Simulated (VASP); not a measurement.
# Sc in VASP: further runs, part 2 of 2

VASP 6.6.1. Earlier steps stand in the parts before.

**3. Relaxation of cell and atoms, PBE**

This run uses another cell than the first one, of 22.23 Å³/atom.

Contents of INCAR:

```
SYSTEM = Sc
PREC     = Accurate       ! precision mode
ENCUT    = 500            ! plane-wave cutoff, eV
EDIFF    = 1E-7           ! SCF threshold, eV
ISMEAR   = -1             ! smearing method
SIGMA    = 0.05           ! smearing width, eV
LREAL    = .False.        ! projectors in reciprocal space
LASPH    = .True.         ! aspherical terms in the spheres
NELM     = 120            ! most SCF steps
ALGO     = Normal         ! electronic algorithm
ISIF     = 3              ! what is computed and relaxed
LWAVE    = .False.        ! write WAVECAR
LCHARG   = .False.        ! write CHGCAR
GGA      = PE             ! functional
IBRION   = 2              ! ionic algorithm
NSW      = 100            ! ionic steps
EDIFFG   = -0.005         ! ionic threshold
GGA_COMPAT= .False.      
NELMIN   = 4
```

Contents of KPOINTS:

```
Automatic mesh
0
Gamma
  13 13 13
  0 0 0
```

Contents of POSCAR:

```
Sc
1.0
   -1.7712839881      1.7712839881      1.7712839881
    1.7712839881     -1.7712839881      1.7712839881
    1.7712839881      1.7712839881     -1.7712839881
Sc
1
Direct
    0.0000000000      0.0000000000      0.0000000000
```

Potentials or basis: VASP PAW PBE potentials, release 64 (Sc_sv).

On the command line:

```sh
$ cat potpaw_PBE.64/Sc_sv/POTCAR > POTCAR
$ mpirun -np 1 vasp_std > vasp.out
```

OUTCAR:

```text
SYSTEM = Sc
   PREC = Accurate
   ENCUT = 500
   EDIFF = 1E-7
   ISMEAR = -1
   LREAL = .False.
   LASPH = .True.
   NELM = 120
   ISIF = 3
   GGA = PE
   IBRION = 2
   NSW = 100
   EDIFFG = -0.005
   NELMIN = 4

 ion  position               nearest neighbor table
   1  0.000  0.000  0.000-

  LATTYP: Found a body centered cubic cell.
 ALAT       =     3.5425679762

  Lattice vectors:

 A1 = (  -1.7712839881,   1.7712839881,   1.7712839881)
 A2 = (   1.7712839881,  -1.7712839881,   1.7712839881)
 A3 = (   1.7712839881,   1.7712839881,  -1.7712839881)

Analysis of symmetry for initial positions (statically):
=====================================================================
 Subroutine PRICEL returns:
 Original cell was already a primitive cell.

 Routine SETGRP: Setting up the symmetry group for a
 body centered cubic supercell.

 Subroutine GETGRP returns: Found 48 space group operations
 (whereof 48 operations were pure point group operations)
 out of a pool of 48 trial point group operations.

The static configuration has the point symmetry O_h .

Analysis of symmetry for dynamics (positions and initial velocities):
=====================================================================
 Subroutine PRICEL returns:
 Original cell was already a primitive cell.

 Routine SETGRP: Setting up the symmetry group for a
 body centered cubic supercell.

 Subroutine GETGRP returns: Found 48 space group operations
 (whereof 48 operations were pure point group operations)
 out of a pool of 48 trial point group operations.

The dynamic configuration has the point symmetry O_h .

 Subroutine INISYM returns: Found 48 space group operations
 (whereof 48 operations are pure point group operations),
 and found     1 'primitive' translations

----------------------------------------------------------------------------------------

                                     Primitive cell

  volume of cell :      22.2292

  direct lattice vectors                    reciprocal lattice vectors
    -1.771283988  1.771283988  1.771283988     0.000000000  0.282281104  0.282281104
     1.771283988 -1.771283988  1.771283988     0.282281104  0.000000000  0.282281104
     1.771283988  1.771283988 -1.771283988     0.282281104  0.282281104  0.000000000

[... 91 lines left out ...]
   PSTRESS=    0.0 pullay stress
   NELECT =      11.0000    total number of electrons
   NUPDOWN=      -1.0000    fix difference up-down
   EMIN   =  10.00;   EMAX   =-10.00  energy-range for DOS
   EFERMI =   0.00;   METHOD = LEGACY
   ISMEAR =    -1;   SIGMA  =   0.05  broadening in eV -4-tet -1-fermi 0-gaus
   EFERMI_NEDOS =   21; number of points for ismear=-14 and -15
   IALGO  =     38    algorithm
   IMIX   =      4    mixing-type and parameters
     AMIX     =   0.40;   BMIX     =  1.00
     AMIX_MAG =   1.60;   BMIX_MAG =  1.00
  volume/ion in A,a.u.               =      22.23       150.01
  Fermi-wavevector in a.u.,A,eV,Ry     =   1.294884  2.446976 22.813223  1.676725
  Thomas-Fermi vector in A             =   2.426439
   LORBIT       =      0    0 simple, 1 ext, 2 COOP (PROOUT), +10 PAW based schemes
   GGA     = PE    functional components
   LHFCALC =     F    Hartree Fock is set to
   AEXX    =    0.0000 exact exchange contribution
   IVDW    =     0    specifies the selected vdW correction
   LEPSILON=     F    determine dielectric tensor
   LRPA    =     F    only Hartree local field effects (RPA)
 conjugate gradient relaxation of ions
 non-spin polarized calculation
  energy-cutoff  :      500.00
  volume of cell :       22.23
 maximum number of plane-waves:       576
   NGX = 11   NGY = 11   NGZ = 11

--------------------------------------- Ionic step        1  -------------------------------------------

 number of electron      10.9999997 magnetization

 Free energy of the ion-electron system (eV)
  ---------------------------------------------------
  ext. energy  EPLUGINS =         0.00000000
  ---------------------------------------------------
  free energy    TOTEN  =        -6.09875217 eV

  energy without entropy =       -6.07888722  energy(sigma->0) =       -6.08881970

 E-fermi :   4.4448     XC(G=0): -10.3026

 val. band max:        4.4434715045   @ k =   0.3846   0.2308   0.0000
 cond. band min:       4.4449491201   @ k =   0.3077   0.1538   0.1538
 fundamental gap:      0.0014776156
 Fermi energy:         4.4447827488

 k-point     1 :       0.0000    0.0000    0.0000
  band No.  band energies     occupation
      1     -44.8922      2.00000
      2     -23.2290      2.00000
      3     -23.2290      2.00000
      4     -23.2290      2.00000
      5      -0.9966      2.00000
      6       6.0245      0.00000
      7       6.0245      0.00000
      8       6.0245      0.00000
      9       7.6162      0.00000
[... 345 lines left out ...]
--------------------------------------- Ionic step        3  -------------------------------------------

 number of electron      11.0000001 magnetization

 Free energy of the ion-electron system (eV)
  ---------------------------------------------------
  ext. energy  EPLUGINS =         0.00000000
  ---------------------------------------------------
  free energy    TOTEN  =        -6.15385972 eV

  energy without entropy =       -6.13263736  energy(sigma->0) =       -6.14324854

 E-fermi :   3.7436     XC(G=0):  -9.8478

 val. band max:        3.7306572616   @ k =   0.3077   0.2308   0.0769
 cond. band min:       3.7449095731   @ k =   0.3077   0.1538   0.0769
 fundamental gap:      0.0142523115
 Fermi energy:         3.7435696200

 k-point     1 :       0.0000    0.0000    0.0000
  band No.  band energies     occupation
      1     -45.8740      2.00000
      2     -24.2867      2.00000
      3     -24.2867      2.00000
      4     -24.2867      2.00000
      5      -1.4787      2.00000
      6       5.1798      0.00000
      7       5.1798      0.00000
      8       5.1798      0.00000
      9       6.5695      0.00000
[... 304 lines left out ...]
  FREE ENERGIE OF THE ION-ELECTRON SYSTEM (eV)
  ---------------------------------------------------
  free  energy   TOTEN  =        -6.1538597165 eV

  energy  without entropy=       -6.1326373628  energy(sigma->0) =       -6.14324854

 reached required accuracy - stopping structural energy minimisation
```

CONTCAR:

```text
Sc
   1.00000000000000
    -1.8386548554226767    1.8386548554226767    1.8386548554226767
     1.8386548554226767   -1.8386548554226767    1.8386548554226767
     1.8386548554226767    1.8386548554226767   -1.8386548554226767
  Sc
     1
Direct
     0.0000000000000000    0.0000000000000000    0.0000000000000000

  0.00000000E+00  0.00000000E+00  0.00000000E+00
```

It took 39 s on 1 thread of Intel Xeon 8259CL, shared host; peak memory 0.15 GiB.

What came out:

```
Free energy                           : -6.1539 eV
Relaxed volume                        : 24.86 Å³/atom
Relaxed cell                          : a = 3.185 Å, b = 3.185 Å, c = 3.185 Å, α = 109.47°, β = 109.47°, γ = 109.47°
Space group after relaxing (to 0.1 Å) : Im-3m (No. 229)
Energy gained by relaxing             : 55.1 meV/atom
Ionic steps                           : 3
Pressure after relaxing               : 0.0 GPa
Band gap on the k mesh                : zero (an odd number of electrons rules out a gap without spin polarisation)
```

Step by step:
```csv
step,energy change (eV),largest force (eV/Å),pressure (GPa),volume (Å³)
1,0.0000,0.0000,7.21,22.23
2,-0.0517,0.0000,-1.49,25.61
3,-0.0551,0.0000,0.02,24.86
```

Final structure:
```
CELL_PARAMETERS angstrom
-1.83865 1.83865 1.83865
1.83865 -1.83865 1.83865
1.83865 1.83865 -1.83865
ATOMIC_POSITIONS crystal
Sc 0.00000 0.00000 0.00000
```
